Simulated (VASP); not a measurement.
# Be in VASP: further runs

The runs below take Be through single point, with PBE, RPBE, BLYP+D3(BJ).

Program: VASP 6.6.1. These are calculated values, not measurements. Logs are shortened: lines on timing, memory, paths and dates and some standing lists are left out, and cuts for length are marked.

## (1) The cell of the first run

The typed cell holds 2 atoms: a = 2.285 Å, b = 2.285 Å, c = 3.584 Å, α = 90.00°, β = 90.00°, γ = 120.00°.

## (2) Single point, PBE (atoms moved at random)

INCAR

```
SYSTEM = Be
ALGO = Fast
EDIFF = 1E-6
ENCUT = 520
GGA = PE
ISIF = 2
ISMEAR = -1
LASPH = .True.
LCHARG = .False.
LREAL = .False.
LWAVE = .False.
NBANDS = 9
NELM = 100
PREC = Accurate
SIGMA = 0.05
```

KPOINTS

```
k-points
0
Gamma
  13 13 8
  0 0 0
```

POSCAR

```
Be
1.0
    2.2853000000      0.0000000000      0.0000000000
   -1.1426500000      1.9791278553      0.0000000000
    0.0000000000      0.0000000000      3.5842000000
Be
2
Direct
    0.6882380000      0.3384440000      0.7501790000
    0.3173940000      0.6567560000      0.2585440000
```

Potentials or basis: VASP PAW PBE potentials, release 64 (Be).

Started as:

```sh
> cat potpaw_PBE.64/Be/POTCAR > POTCAR
> mpirun -np 1 vasp_std > vasp.out
```

OUTCAR:

```text
SYSTEM = Be
   EDIFF = 1E-6
   ENCUT = 520
   GGA = PE
   ISIF = 2
   ISMEAR = -1
   LASPH = .True.
   LREAL = .False.
   NELM = 100
   PREC = Accurate

 ion  position               nearest neighbor table
   1  0.688  0.338  0.750-   2 2.16   2 2.21   2 2.22   2 2.23   2 2.27   2 2.28
   2  0.317  0.657  0.259-   1 2.16   1 2.21   1 2.22   1 2.23   1 2.27   1 2.28

  LATTYP: Found a hexagonal cell.
 ALAT       =     2.2853000000
 C/A-ratio  =     1.5683717674

  Lattice vectors:

 A1 = (   2.2853000000,   0.0000000000,   0.0000000000)
 A2 = (  -1.1426500000,   1.9791278553,   0.0000000000)
 A3 = (   0.0000000000,   0.0000000000,   3.5842000000)

Analysis of symmetry for initial positions (statically):
=====================================================================
 Subroutine PRICEL returns:
 Original cell was already a primitive cell.

 Routine SETGRP: Setting up the symmetry group for a
 hexagonal supercell.

 Subroutine GETGRP returns: Found  2 space group operations
 (whereof  1 operations were pure point group operations)
 out of a pool of 24 trial point group operations.

The static configuration has the point symmetry C_1 .
 The point group associated with its full space group is S_2 .

Analysis of symmetry for dynamics (positions and initial velocities):
=====================================================================
 Subroutine PRICEL returns:
 Original cell was already a primitive cell.

 Routine SETGRP: Setting up the symmetry group for a
 hexagonal supercell.

 Subroutine GETGRP returns: Found  2 space group operations
 (whereof  1 operations were pure point group operations)
 out of a pool of 24 trial point group operations.

The dynamic configuration has the point symmetry C_1 .
 The point group associated with its full space group is S_2 .

 Subroutine INISYM returns: Found  2 space group operations
 (whereof  1 operations are pure point group operations),
 and found     1 'primitive' translations

----------------------------------------------------------------------------------------

                                     Primitive cell

  volume of cell :      16.2110

  direct lattice vectors                    reciprocal lattice vectors
     2.285300000  0.000000000  0.000000000     0.437579311  0.252636533  0.000000000
    -1.142650000  1.979127855  0.000000000     0.000000000  0.505273066  0.000000000
     0.000000000  0.000000000  3.584200000     0.000000000  0.000000000  0.279002288

  length of vectors
     2.285300000  2.285300000  3.584200000     0.505273066  0.505273066  0.279002288

  position of ions in fractional coordinates (direct lattice)
     0.688238000  0.338444000  0.750179000
     0.317394000  0.656756000  0.258544000

  ion indices of the primitive-cell ions
   primitive index   ion index
                 1           1
                 2           2

----------------------------------------------------------------------------------------

 KPOINTS: k-points

Automatic generation of k-mesh.
 Grid dimensions read from file:
 generate k-points for:   13   13    8

 Generating k-lattice:

  Cartesian coordinates                     Fractional coordinates (reciprocal lattice)
     0.033659947  0.019433579  0.000000000     0.076923077  0.000000000  0.000000000
     0.000000000  0.038867159  0.000000000     0.000000000  0.076923077  0.000000000
     0.000000000  0.000000000  0.034875286     0.000000000  0.000000000  0.125000000

  Length of vectors
     0.038867159  0.038867159  0.034875286

  Shift w.r.t. Gamma in fractional coordinates (k-lattice)
     0.000000000  0.000000000  0.000000000

 Subroutine IBZKPT returns following result:
 ===========================================

 Found    677 irreducible k-points:

 Following reciprocal coordinates:
            Coordinates               Weight
  0.000000  0.000000  0.000000      1.000000
  0.076923  0.000000  0.000000      2.000000
  0.000000  0.076923  0.000000      2.000000
 -0.076923  0.076923  0.000000      2.000000
  0.153846  0.000000  0.000000      2.000000
  0.000000  0.153846  0.000000      2.000000
[... 16 lines left out ...]
  0.153846  0.076923  0.000000      2.000000
 -0.076923  0.230769  0.000000      2.000000
 [... further k-points ...]
   k-points           NKPTS =    677   k-points in BZ     NKDIM =    677   number of bands    NBANDS=      9
   number of dos      NEDOS =    301   number of ions     NIONS =      2
   total plane-waves  NPLWV =   9072
   dimension x,y,z NGX =    18 NGY =   18 NGZ =   28
   dimension x,y,z NGXF=    36 NGYF=   36 NGZF=   56
   ions per type =               2
   NGX,Y,Z   is equivalent  to a cutoff of  13.09, 13.09, 12.99 a.u.
   NGXF,Y,Z  is equivalent  to a cutoff of  26.19, 26.19, 25.97 a.u.
 SYSTEM =  Be
   PREC   = accura    normal or accurate (medium, high low for compatibility)
   ISTART =      0    job   : 0-new  1-cont  2-samecut
   ICHARG =      2    charge: 1-file 2-atom 10-const
   ISPIN  =      1    spin polarized calculation?
   LNONCOLLINEAR =      F non collinear calculations
   LSORBIT =      F    spin-orbit coupling
   LASPH  =      T    aspherical Exc in radial PAW
   ENCUT  =  520.0 eV  38.22 Ry    6.18 a.u.   4.25  4.25  6.66*2*pi/ulx,y,z
   NELM   =    100;   NELMIN=  2; NELMDL= -5     # of ELM steps
   EDIFF  = 0.1E-05   stopping-criterion for ELM
   LREAL  =      F    real-space projection
   EDIFFG = 0.1E-04   stopping-criterion for IOM
   NSW    =      0    number of steps for IOM
   IBRION =     -1    ionic relax: 0-MD 1-quasi-New 2-CG
   NFREE  =      0    steps in history (QN), initial steepest desc. (CG)
   ISIF   =      2    stress and relaxation
   ISYM   =      2    0-nonsym 1-usesym 2-fastsym
   POTIM  = 0.5000    time-step for ionic-motion
   TEBEG  =    0.0;   TEEND  =   0.0 temperature during run
   PSTRESS=    0.0 pullay stress
   NELECT =       4.0000    total number of electrons
   NUPDOWN=      -1.0000    fix difference up-down
   EMIN   =  10.00;   EMAX   =-10.00  energy-range for DOS
   EFERMI =   0.00;   METHOD = LEGACY
   ISMEAR =    -1;   SIGMA  =   0.05  broadening in eV -4-tet -1-fermi 0-gaus
   EFERMI_NEDOS =   21; number of points for ismear=-14 and -15
   IALGO  =     68    algorithm
   IMIX   =      4    mixing-type and parameters
     AMIX     =   0.40;   BMIX     =  1.00
     AMIX_MAG =   1.60;   BMIX_MAG =  1.00
  volume/ion in A,a.u.               =       8.11        54.70
  Fermi-wavevector in a.u.,A,eV,Ry     =   1.026814  1.940397 14.345258  1.054347
  Thomas-Fermi vector in A             =   2.160726
   LORBIT       =      0    0 simple, 1 ext, 2 COOP (PROOUT), +10 PAW based schemes
   GGA     = PE    functional components
   LHFCALC =     F    Hartree Fock is set to
   AEXX    =    0.0000 exact exchange contribution
   IVDW    =     0    specifies the selected vdW correction
   LEPSILON=     F    determine dielectric tensor
   LRPA    =     F    only Hartree local field effects (RPA)
 non-spin polarized calculation
 RMM-DIIS sequential band-by-band and
  energy-cutoff  :      520.00
  volume of cell :       16.21
 maximum number of plane-waves:       454
 NGX is ok and might be reduce to    18

 number of electron       4.0000000 magnetization

 Free energy of the ion-electron system (eV)
  ---------------------------------------------------
  ext. energy  EPLUGINS =         0.00000000
  ---------------------------------------------------
  free energy    TOTEN  =        -7.51484482 eV

  energy without entropy =       -7.51381416  energy(sigma->0) =       -7.51432949

 E-fermi :   6.6611     XC(G=0): -10.5233

 val. band max:        6.6247447700   @ k =   0.2308   0.1538   0.0000
 cond. band min:       6.7965627777   @ k =  -0.1538   0.4615   0.0000
 fundamental gap:      0.1718180077
 Fermi energy:         6.6611134365

 k-point     1 :       0.0000    0.0000    0.0000
  band No.  band energies     occupation
      1      -4.3924      2.00000
      2       2.5059      2.00000
      3       7.9151      0.00000
      4      22.2108      0.00000
      5      22.6786      0.00000
      6      24.8713      0.00000
      7      25.6086      0.00000
      8      27.4372      0.00000
      9      33.4329      0.00000

 k-point     2 :       0.0769    0.0000    0.0000
  band No.  band energies     occupation
      1      -4.2244      2.00000
      2       2.7251      2.00000
      3       7.9636      0.00000
      4      21.0246      0.00000
      5      21.6176      0.00000
      6      25.4153      0.00000
      7      25.5160      0.00000
      8      27.0621      0.00000
      9      30.9721      0.00000

 k-point     3 :       0.0000    0.0769    0.0000
  band No.  band energies     occupation
      1      -4.2241      2.00000
      2       2.7240      2.00000
      3       7.9689      0.00000
      4      21.0812      0.00000
      5      21.5303      0.00000
      6      24.9800      0.00000
      7      25.9412      0.00000
      8      27.1154      0.00000
      9      31.2894      0.00000

 k-point     4 :      -0.0769    0.0769    0.0000
  band No.  band energies     occupation
      1      -4.2241      2.00000
      2       2.7239      2.00000
      3       7.9698      0.00000
      4      21.1064      0.00000
      5      21.4902      0.00000
      6      24.9911      0.00000
      7      25.9431      0.00000
      8      27.1237      0.00000
      9      31.3305      0.00000
[... 205 lines left out ...]
 k-point    22 :      -0.1538    0.0769    0.0000
  band No.  band energies     occupation
      1      -3.8877      2.00000
      2       3.1614      2.00000
      3       8.0585      0.00000
      4      19.5519      0.00000
      5      19.7480      0.00000
      6      25.3471      0.00000
      7      25.6287      0.00000
      8      26.2804      0.00000
      9      29.8517      0.00000

 k-point    23 :       0.1538    0.0769    0.0000
  band No.  band energies     occupation
      1      -3.2143      2.00000
      2       4.0351      2.00000
      3       8.1698      0.00000
      4      16.7048      0.00000
      5      18.2288      0.00000
      6      24.3074      0.00000
      7      24.5301      0.00000
      8      25.0903      0.00000
      9      28.2737      0.00000

 k-point    24 :      -0.0769    0.2308    0.0000
  band No.  band energies     occupation
      1      -3.2127      2.00000
      2       4.0245      2.00000
      3       8.2255      0.00000
      4      16.5661      0.00000
      5      18.2126      0.00000
      6      24.3978      0.00000
      7      24.6492      0.00000
      8      25.0370      0.00000
      9      28.5683      0.00000

 [... further k-points ...]

------------------------ aborting loop because EDIFF is reached ----------------------------------------

  FORCE on cell =-STRESS in cart. coord.  units (eV):
  Direction    XX          YY          ZZ          XY          YZ          ZX
  --------------------------------------------------------------------------------------
  -------------------------------------------------------------------------------------
  Total       -0.1677595     -0.2915923     -0.2914461      0.1405660     -0.0131480     -0.0283312
  in kB      -16.5801441    -28.8188919    -28.8044417     13.8925330     -1.2994573     -2.8000520
  external PRESSURE =     -24.7344926 kB  Pullay stress =       0.0000000 kB

 VOLUME and BASIS-vectors are now :
 -----------------------------------------------------------------------------
  energy-cutoff  :      520.00
  volume of cell :       16.21
      direct lattice vectors                 reciprocal lattice vectors
     2.285300000  0.000000000  0.000000000     0.437579311  0.252636533  0.000000000
    -1.142650000  1.979127855  0.000000000     0.000000000  0.505273066  0.000000000
     0.000000000  0.000000000  3.584200000     0.000000000  0.000000000  0.279002288

 POSITION                                       TOTAL-FORCE (eV/Angst)
 -----------------------------------------------------------------------------------
      1.18611      0.66982      2.68879        -0.255142     -0.117936      0.227636
     -0.02510      1.29980      0.92667         0.255142      0.117936     -0.227636
 -----------------------------------------------------------------------------------
    total drift:                                0.000000     -0.000000      0.000000

  FREE ENERGIE OF THE ION-ELECTRON SYSTEM (eV)
  ---------------------------------------------------
  free  energy   TOTEN  =        -7.5148448209 eV

  energy  without entropy=       -7.5138141631  energy(sigma->0) =       -7.51432949
```

Wall time 57 s (1 thread of Intel Xeon Platinum 8488C (Sapphire Rapids), shared host); peak memory 0.19 GiB.

What came out:

```
Free energy            : -7.5148 eV
Pressure               : -2.5 GPa
Largest force          : 0.362 eV/Å
Band gap on the k mesh : zero (bands 2 and 3 overlap by 1.68 eV)
```

Forces in eV/Å, atoms in the order of the input:
```
Be  -0.255 -0.118  0.228
Be   0.255  0.118 -0.228
```

Levels at points of the mesh, in eV from the Fermi level:
| k point | band 1 | band 2 | band 3 | band 4 | band 5 | band 6 |
| --- | --- | --- | --- | --- | --- | --- |
| (0.00, 0.00, 0.00) | -11.05 | -4.16 | 1.25 | 15.55 | 16.02 | 18.21 |
| (0.00, 0.00, 0.50) | -8.96 | -8.84 | 10.52 | 11.04 | 17.24 | 17.36 |

Caveat: the cell differs from its parent crystal (atoms moved at random).

## (3) Single point, RPBE

INCAR

```
SYSTEM = Be
ALGO = Fast
EDIFF = 1E-6
ENCUT = 520
GGA = RP
ISIF = 2
ISMEAR = -1
LASPH = .TRUE.
LCHARG = .TRUE.
LELF = .TRUE.
LREAL = .FALSE.
LVHAR = .TRUE.
LWAVE = .FALSE.
NBANDS = 9
NELM = 80
PREC = Accurate
SIGMA = 0.01
```

KPOINTS

```
k-points
0
G
  13 13 8
  0 0 0
```

POSCAR

```
Be
1.0
    2.2853000000      0.0000000000      0.0000000000
   -1.1426500000      1.9791278553      0.0000000000
    0.0000000000      0.0000000000      3.5842000000
Be
2
Direct
    0.6666666667      0.3333333333      0.7500000000
    0.3333333333      0.6666666667      0.2500000000
```

Potentials or basis: VASP PAW PBE potentials, release 64 (Be).

Started as:

```sh
> cat potpaw_PBE.64/Be/POTCAR > POTCAR
> mpirun -np 1 vasp_std > vasp.out
```

Wall time 5.3 s (1 thread of Intel Xeon 6975P-C (Granite Rapids), shared host); peak memory 0.12 GiB.

It converged, with:

```
Free energy            : -7.0265 eV
Pressure               : 0.2 GPa
Band gap on the k mesh : zero (bands 2 and 3 overlap by 1.63 eV)
```

Stress tensor (GPa, compression positive):
```
 0.38  0.00  0.00
 0.00  0.38  0.00
 0.00  0.00 -0.02
```

Levels at points of the mesh, in eV from the Fermi level:
```csv
k point,band 1,band 2,band 3,band 4,band 5,band 6
"(0.00, 0.00, 0.00)",-11.13,-4.17,1.19,15.90,15.90,18.72
"(0.00, 0.00, 0.50)",-8.96,-8.96,10.79,10.79,17.55,17.55
```

Caveat: the PAW data sets were made with another functional, which shifts forces and pressure a little.

## (4) Single point, PBE

INCAR

```
SYSTEM = Be
ALGO = Normal
EDIFF = 1E-6
ENCUT = 520
GGA = PE
ISIF = 2
ISMEAR = 1
LASPH = .TRUE.
LCHARG = .FALSE.
LREAL = .FALSE.
LWAVE = .FALSE.
NBANDS = 9
NELM = 80
PREC = Accurate
SIGMA = 0.05
```

KPOINTS is that of step 3.

POSCAR is that of step 3.

Started as:

```sh
> cat potpaw_PBE.64/Be/POTCAR > POTCAR
> mpirun -np 1 vasp_std > vasp.out
```

Run time: 4.7 s. Hardware: 1 thread of Intel Xeon 6975P-C (Granite Rapids), shared host; peak memory 0.13 GiB.

The run converged. Its results:

- Free energy: -7.5280 eV
- Pressure: -2.7 GPa
- Band gap on the k mesh: zero (bands 2 and 3 overlap by 1.62 eV)

Stress tensor (GPa, compression positive):
```
-2.51  0.00  0.00
 0.00 -2.51  0.00
 0.00  0.00 -3.04
```

Levels at points of the mesh, in eV from the Fermi level:
```tsv
k point	band 1	band 2	band 3	band 4	band 5
(0.00, 0.00, 0.00)	-11.09	-4.19	1.22	15.73	15.73
(0.00, 0.00, 0.50)	-8.93	-8.93	10.75	10.75	17.36
```

## (5) Single point, BLYP+D3(BJ), non-collinear spin, zero start, spin-orbit coupling

INCAR

```
PREC = Accurate
ENCUT = 520
EDIFF = 1E-7
ISMEAR = -1
SIGMA = 0.1
LREAL = False
LASPH = True
NELM = 150
ALGO = Normal
ISIF = 2
LWAVE = False
LCHARG = True
LNONCOLLINEAR = True
MAGMOM = 0 0 0 0 0 0
LORBIT = 11
LSORBIT = True
GGA_COMPAT = False
LORBMOM = True
GGA = B5
ALDAX = 1.0
AGGAX = 1.0
AGGAC = 1.0
ALDAC = 0.0
IVDW = 12
VDW_S6 = 1.0
VDW_S8 = 2.6996
VDW_A1 = 0.4298
VDW_A2 = 4.2359
LVHAR = True
NBANDS = 16
```

KPOINTS

```
regular mesh
0
Gamma
  13 13 8
```

POSCAR is that of step 4.

Started as:

```sh
> cat potpaw_PBE.64/Be/POTCAR > POTCAR
> mpirun -np 1 vasp_ncl > vasp.out
```

Run time: 26 s. Hardware: 1 thread of Intel Xeon 6975P-C (Granite Rapids), shared host; peak memory 0.19 GiB.

The run converged. Its results:

- Free energy: -7.6443 eV
- Pressure: -17.3 GPa
- Net moment: 0.00 μB per cell
- Valence electrons inside the program's atomic spheres: Be 1.14
- Dispersion energy per atom: -0.714 eV

Stress tensor (GPa, compression positive):
```
-16.17   0.00   0.00
  0.00 -16.17   0.00
  0.00   0.00 -19.48
```

Moments on the atoms (μB; x, y, z):
```
Be  0.00 0.00 0.00
Be  0.00 0.00 0.00
```

Caveat: the cell stands under tension; the PAW data sets were made with another functional, which shifts forces and pressure a little.

## (6) Overview

```tsv
level	spin	cell	smearing	gap on the mesh (eV)	pressure (GPa)
PBE	off	as given, atomic positions A	fermi-dirac 0.05 eV	none	-2.5
RPBE	off	as given, atomic positions B	fermi-dirac 0.01 eV	none	0.2
PBE	off	as given, atomic positions B	methfessel-paxton 0.05 eV	none	-2.7
BLYP+D3(BJ)	non-collinear, zero start, SOC	as given, atomic positions B	fermi-dirac 0.1 eV	-	-17.3
```

Alike in all rows: task single point; potentials or basis VASP PAW PBE potentials, release 64 (Be); k mesh 13 × 13 × 8; cutoff (eV) 520.

The pressure there spans -17.3 GPa (BLYP+D3(BJ)) to 0.2 GPa (RPBE); a positive pressure means that this level wants a larger cell, a negative one a smaller.

Caveats: the PAW data sets were made with another functional, which shifts forces and pressure a little (at least some runs); the cell stands under tension (at least some runs).

Total energies depend on the potentials used, so only differences within one code and one set of settings carry meaning.

The gap in the log of VASP goes by the Fermi energy; the results here count the filled bands.